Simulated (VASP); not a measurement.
# Cd3O4 (Pm-3m) in VASP: relaxation of cell and atoms with PBE

Aim: the relaxation of cell and atoms of Cd3O4 with PBE.

Everything below comes from runs of VASP 6.6.1. Logs are shortened: lines on timing, memory, paths and dates and some standing lists are left out, and cuts for length are marked.

## (1) The cell of the first run

Symmetry: Pm-3m, No. 221, cubic system. Conventional cell: a = 4.665 Å, b = 4.665 Å, c = 4.665 Å, α = 90.00°, β = 90.00°, γ = 90.00°. Within 3.1 Å of Cd (site symmetry 4/mmm) lie 6 O at 2.33 Å. Within 3.1 Å of O (site symmetry m-3m) lie 6 Cd at 2.33 Å. O (site symmetry 4/mmm) has 4 Cd at 2.33 Å within 3.1 Å.

The cell was generated, and may not be a known phase.

## (2) Relaxation of cell and atoms, PBE, collinear spin

INCAR

```
SYSTEM = Cd3O4
ALGO = Normal ; EDIFF = 1E-7
EDIFFG = -0.01 ; ENCUT = 600
GGA = PE ; GGA_COMPAT = .FALSE.
IBRION = 2 ; ISIF = 3
ISMEAR = 0 ; ISPIN = 2
KPAR = 4 ; LASPH = .TRUE.
LCHARG = .FALSE. ; LORBIT = 11
LREAL = .FALSE. ; LWAVE = .FALSE.
MAGMOM = 0 0 0 0 0.64 0.64 0.64 ; NELM = 200
NELMIN = 4 ; NSW = 100
PREC = Accurate ; SIGMA = 0.1
```

KPOINTS

```
k-points
0
G
  8 8 8
  0 0 0
```

POSCAR

```
Cd3O4
1.0
    4.6647121507      0.0000000000      0.0000000000
    0.0000000000      4.6647121507      0.0000000000
    0.0000000000      0.0000000000      4.6647121507
Cd O
3 4
Direct
    0.5000000000      0.5000000000      0.0000000000
    0.0000000000      0.5000000000      0.5000000000
    0.5000000000      0.0000000000      0.5000000000
    0.5000000000      0.5000000000      0.5000000000
    0.5000000000      0.0000000000      0.0000000000
    0.0000000000      0.5000000000      0.0000000000
    0.0000000000      0.0000000000      0.5000000000
```

Potentials or basis: VASP PAW PBE potentials, release 64 (Cd, O).

On the command line:

```
$ cat potpaw_PBE.64/Cd/POTCAR potpaw_PBE.64/O/POTCAR > POTCAR
$ mpirun -np 4 vasp_std > vasp.out
```

OUTCAR:

```text
SYSTEM = Cd3O4
   EDIFF = 1E-7
   EDIFFG = -0.01
   ENCUT = 600
   GGA = PE
   IBRION = 2
   ISIF = 3
   ISMEAR = 0
   ISPIN = 2
   LASPH = .TRUE.
   LORBIT = 11
   LREAL = .FALSE.
   NELM = 200
   NELMIN = 4
   NSW = 100
   PREC = Accurate

 ion  position               nearest neighbor table
   1  0.500  0.500  0.000-   4 2.33   5 2.33   6 2.33   4 2.33   5 2.33   6 2.33   3 3.30   3 3.30
                             3 3.30   2 3.30   3 3.30   2 3.30   2 3.30   2 3.30
   2  0.000  0.500  0.500-   4 2.33   6 2.33   7 2.33   6 2.33   7 2.33   4 2.33   3 3.30   3 3.30
                             1 3.30   1 3.30   3 3.30   1 3.30   1 3.30   3 3.30
   3  0.500  0.000  0.500-   4 2.33   5 2.33   7 2.33   5 2.33   4 2.33   7 2.33   2 3.30   1 3.30
                             2 3.30   1 3.30   1 3.30   2 3.30   1 3.30   2 3.30
   4  0.500  0.500  0.500-   1 2.33   2 2.33   3 2.33   1 2.33   3 2.33   2 2.33
   5  0.500  0.000  0.000-   1 2.33   3 2.33   3 2.33   1 2.33
   6  0.000  0.500  0.000-   1 2.33   2 2.33   2 2.33   1 2.33
   7  0.000  0.000  0.500-   2 2.33   3 2.33   2 2.33   3 2.33

  LATTYP: Found a simple cubic cell.
 ALAT       =     4.6647121507

  Lattice vectors:

 A1 = (   4.6647121507,   0.0000000000,   0.0000000000)
 A2 = (   0.0000000000,   4.6647121507,   0.0000000000)
 A3 = (   0.0000000000,   0.0000000000,   4.6647121507)

Analysis of symmetry for initial positions (statically):
=====================================================================
 Subroutine PRICEL returns:
 Original cell was already a primitive cell.

 Routine SETGRP: Setting up the symmetry group for a
 simple cubic supercell.

 Subroutine GETGRP returns: Found 48 space group operations
 (whereof 48 operations were pure point group operations)
 out of a pool of 48 trial point group operations.

The static configuration has the point symmetry O_h .

Analysis of symmetry for dynamics (positions and initial velocities):
=====================================================================
 Subroutine PRICEL returns:
 Original cell was already a primitive cell.

 Routine SETGRP: Setting up the symmetry group for a
 simple cubic supercell.

 Subroutine GETGRP returns: Found 48 space group operations
 (whereof 48 operations were pure point group operations)
 out of a pool of 48 trial point group operations.

The dynamic configuration has the point symmetry O_h .

Analysis of structural, dynamic, and magnetic symmetry:
=====================================================================
 Subroutine PRICEL returns:
 Original cell was already a primitive cell.
[... 141 lines left out ...]
  Thomas-Fermi vector in A             =   2.499410
   LORBIT       =     11    0 simple, 1 ext, 2 COOP (PROOUT), +10 PAW based schemes
   GGA     = PE    functional components
   LHFCALC =     F    Hartree Fock is set to
   AEXX    =    0.0000 exact exchange contribution
   IVDW    =     0    specifies the selected vdW correction
   LEPSILON=     F    determine dielectric tensor
   LRPA    =     F    only Hartree local field effects (RPA)
 conjugate gradient relaxation of ions
 spin polarized calculation
 Gauss-broadening in eV      SIGMA  =   0.10
  energy-cutoff  :      600.00
  volume of cell :      101.50
 maximum number of plane-waves:      3448
 NGX is ok and might be reduce to    40

--------------------------------------- Ionic step        1  -------------------------------------------

 number of electron      60.0000027 magnetization       1.9985568

 Free energy of the ion-electron system (eV)
  ---------------------------------------------------
  ext. energy  EPLUGINS =         0.00000000
  ---------------------------------------------------
  free energy    TOTEN  =       -25.73059205 eV

  energy without entropy =      -25.69050125  energy(sigma->0) =      -25.71054665

------------------------ aborting loop because EDIFF is reached ----------------------------------------

  FORCE on cell =-STRESS in cart. coord.  units (eV):
  Direction    XX          YY          ZZ          XY          YZ          ZX
  --------------------------------------------------------------------------------------
  -------------------------------------------------------------------------------------
  Total        0.4498350      0.4498350      0.4498350      0.0000000      0.0000000     -0.0000000
  in kB        7.1005057      7.1005057      7.1005057      0.0000000      0.0000000     -0.0000000
  external PRESSURE =       7.1005057 kB  Pullay stress =       0.0000000 kB
[... 69 lines left out ...]
--------------------------------------- Ionic step        3  -------------------------------------------

 number of electron      60.0000031 magnetization       1.9990898

 Free energy of the ion-electron system (eV)
  ---------------------------------------------------
  ext. energy  EPLUGINS =         0.00000000
  ---------------------------------------------------
  free energy    TOTEN  =       -25.73238225 eV

  energy without entropy =      -25.69198090  energy(sigma->0) =      -25.71218158

 E-fermi :   0.3855     XC(G=0): -10.5339

 val. band max:        0.3845206643   @ k =   0.1250   0.1250   0.1250
 cond. band min:       0.3889495447   @ k =   0.5000   0.1250   0.1250
 fundamental gap:      0.0044288804
 Fermi energy:         0.3855109856

 spin component 1

 k-point     1 :       0.0000    0.0000    0.0000
  band No.  band energies     occupation
      1     -17.0043      1.00000
      2     -16.4785      1.00000
      3     -16.3896      1.00000
      4     -16.3896      1.00000
      5      -6.5035      1.00000
      6      -6.5035      1.00000
[... 949 lines left out ...]
     36       8.4928      0.00000
     37       9.5583      0.00000

 [... further k-points ...]

 spin component 2

 k-point     1 :       0.0000    0.0000    0.0000
  band No.  band energies     occupation
      1     -16.6702      1.00000
      2     -15.7715      1.00000
      3     -15.4463      1.00000
      4     -15.4463      1.00000
      5      -6.4994      1.00000
      6      -6.4994      1.00000
[... 985 lines left out ...]
  FREE ENERGIE OF THE ION-ELECTRON SYSTEM (eV)
  ---------------------------------------------------
  free  energy   TOTEN  =       -25.7323822536 eV

  energy  without entropy=      -25.6919809047  energy(sigma->0) =      -25.71218158

 reached required accuracy - stopping structural energy minimisation

 total charge

# of ion       s       p       d       tot
------------------------------------------
    1        0.326   0.252   9.626  10.205
    2        0.326   0.252   9.626  10.205
    3        0.326   0.252   9.626  10.205
    4        1.572   3.357   0.000   4.928
    5        1.582   3.242   0.000   4.823
    6        1.582   3.242   0.000   4.823
    7        1.582   3.242   0.000   4.823
--------------------------------------------------
tot          7.295  13.839  28.878  50.013

 magnetization (x)

# of ion       s       p       d       tot
------------------------------------------
    1       -0.014  -0.009   0.040   0.018
    2       -0.014  -0.009   0.040   0.018
    3       -0.014  -0.009   0.040   0.018
    4       -0.001   0.081   0.000   0.080
    5        0.006   0.513   0.000   0.520
    6        0.006   0.513   0.000   0.520
    7        0.006   0.513   0.000   0.520
--------------------------------------------------
tot         -0.023   1.595   0.121   1.693
```

CONTCAR:

```text
Cd3O4
   1.00000000000000
     4.6771160861461700    0.0000000000000000   -0.0000000000000000
     0.0000000000000000    4.6771160861461700    0.0000000000000000
    -0.0000000000000000    0.0000000000000000    4.6771160861461700
  Cd              O
     3     4
Direct
     0.5000000000000000    0.5000000000000000    0.0000000000000000
     0.0000000000000000    0.5000000000000000    0.5000000000000000
     0.5000000000000000    0.0000000000000000    0.5000000000000000
     0.5000000000000000    0.5000000000000000    0.5000000000000000
     0.5000000000000000    0.0000000000000000    0.0000000000000000
     0.0000000000000000    0.5000000000000000    0.0000000000000000
     0.0000000000000000    0.0000000000000000    0.5000000000000000

  0.00000000E+00  0.00000000E+00  0.00000000E+00
  0.00000000E+00  0.00000000E+00  0.00000000E+00
  0.00000000E+00  0.00000000E+00  0.00000000E+00
  0.00000000E+00  0.00000000E+00  0.00000000E+00
  0.00000000E+00  0.00000000E+00  0.00000000E+00
  0.00000000E+00  0.00000000E+00  0.00000000E+00
  0.00000000E+00  0.00000000E+00  0.00000000E+00
```

Run time: 5.9 min. Hardware: 4 MPI ranks of Intel Xeon 6975P-C (Granite Rapids), shared host; peak memory 0.44 GiB.

Results:

```
Free energy                                           : -25.7324 eV
Relaxed volume                                        : 14.62 Å³/atom
Relaxed cell                                          : a = 4.677 Å, b = 4.677 Å, c = 4.677 Å, α = 90.00°, β = 90.00°, γ = 90.00°
Space group after relaxing (to 0.1 Å)                 : Pm-3m (No. 221)
Energy gained by relaxing                             : 0.3 meV/atom
Ionic steps                                           : 3
Pressure after relaxing                               : 0.0 GPa
Band gap on the k mesh                                : zero (filled and empty bands overlap)
Net moment                                            : 2.00 μB per cell
Site moments                                          : Cd +0.02; O +0.08, +0.52 (each value once) μB
Valence electrons inside the program's atomic spheres : Cd 10.21; O 4.93, 4.82 (each value once)
```

The path:
| step | energy change (eV) | largest force (eV/Å) | pressure (GPa) | volume (Å³) |
| --- | --- | --- | --- | --- |
| 1 | 0.0000 | 0.0000 | 0.71 | 101.50 |
| 2 | -0.0017 | 0.0000 | -0.12 | 102.45 |
| 3 | -0.0018 | 0.0000 | -0.01 | 102.31 |

Final structure:
```
CELL_PARAMETERS angstrom
4.67712 0.00000 0.00000
0.00000 4.67712 0.00000
0.00000 0.00000 4.67712
ATOMIC_POSITIONS crystal
Cd 0.50000 0.50000 0.00000
Cd 0.00000 0.50000 0.50000
Cd 0.50000 0.00000 0.50000
O 0.50000 0.50000 0.50000
O 0.50000 0.00000 0.00000
O 0.00000 0.50000 0.00000
O 0.00000 0.00000 0.50000
```

Caveat: semilocal functionals underestimate gaps, and a narrow one can read as zero.
